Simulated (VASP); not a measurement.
Ti, 2 atoms in the cell. The structure is hexagonal, space group P6_3/mmc (No. 194). Conventional cell: a = 2.902 Å, b = 2.902 Å, c = 4.591 Å, α = 90.00°, β = 90.00°, γ = 120.00°. Within 3.7 Å of Ti (site symmetry -6m2) lie 12 Ti at 2.84 to 2.90 Å. 

```yaml
Program: VASP 6.6.1
Task: single point
Functional: PBEsol
Potentials_or_basis: VASP PAW PBE potentials, release 64 (Ti_sv)
Cutoff: 520 eV
k_mesh: 13 × 13 × 7
Occupations: fermi-dirac, width 0.08 eV
Spin: no spin polarisation
Dipole_correction: no
Further_INCAR_settings: ALGO = Normal; EDIFF = 1e-06; NBANDS = 19
```

Potentials or basis: VASP PAW PBE potentials, release 64 (Ti_sv).

Launch:

```sh
$ cat potpaw_PBE.64/Ti_sv/POTCAR > POTCAR
$ mpirun -np 1 vasp_std > vasp.out
```

Hardware: 1 thread of Intel(R) Xeon(R) Platinum 8259CL CPU @ 2.50GHz (Skylake/Cascade Lake) (shared host).

**Question.** How long does it take, and how much memory?

**Answer.** Run time: 41 s on 1 thread of Intel(R) Xeon(R) Platinum 8259CL CPU @ 2.50GHz (Skylake/Cascade Lake), on a shared host, peak memory 0.18 GiB. Counts: scf iterations 13, k points 84.
